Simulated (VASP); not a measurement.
The system is Si2W.

```
Si W
1.0
     0.00000    2.74029    2.74029
     2.74029    0.00000    2.74029
     2.74029    2.74029    0.00000
Si W
2 1
Direct
  0.25000 0.25000 0.25000
  0.75000 0.75000 0.75000
  0.00000 0.00000 0.00000
```

The cell was generated, and may not be a known phase.

- Program: VASP 6.6.1
- Task: relaxation of cell and atoms
- Functional: PBE
- Potentials or basis: VASP PAW PBE potentials, release 64 (Si, W_sv)
- Cutoff: 500 eV
- k mesh: 6 × 6 × 6
- Occupations: gaussian, width 0.1 eV
- Spin: no spin polarisation

At the start: pressure 46.2 GPa; volume 13.72 Å³/atom.

Q: How do energy, volume and symmetry change on relaxing?

A: Over 4 steps the energy falls by 412.9 meV/atom and the volume is 17.14 Å³/atom (+24.9 %); space group Fm-3m (No. 225, to 0.1 Å) before and after.

Step by step:
| step | energy change (eV) | largest force (eV/Å) | pressure (GPa) | volume (Å³) |
| --- | --- | --- | --- | --- |
| 1 | 0.0000 | 0.0000 | 46.24 | 41.15 |
| 2 | 0.4388 | 0.0000 | -22.29 | 69.53 |
| 3 | -1.2348 | 0.0000 | -1.89 | 51.99 |
| 4 | -1.2388 | 0.0000 | -0.35 | 51.42 |

Final structure:
```xyz
3
Lattice="0.0000 2.9514 2.9514 2.9514 0.0000 2.9514 2.9514 2.9514 0.0000" Properties=species:S:1:pos:R:3 pbc="T T T"
Si    1.4757    1.4757    1.4757
Si    4.4271    4.4271    4.4271
W     0.0000    0.0000    0.0000
```

Caveat: the volume moved by over 15 % at a fixed basis, so the end points are rough.

Timing: the PBE cell relaxation behind this (3 atoms in its input) took 31 s of wall time on one MPI rank of Intel Xeon (Emerald Rapids). The command was `mpirun -np 1 vasp_std > vasp.out`. The host was shared with other jobs, which can slow a run.
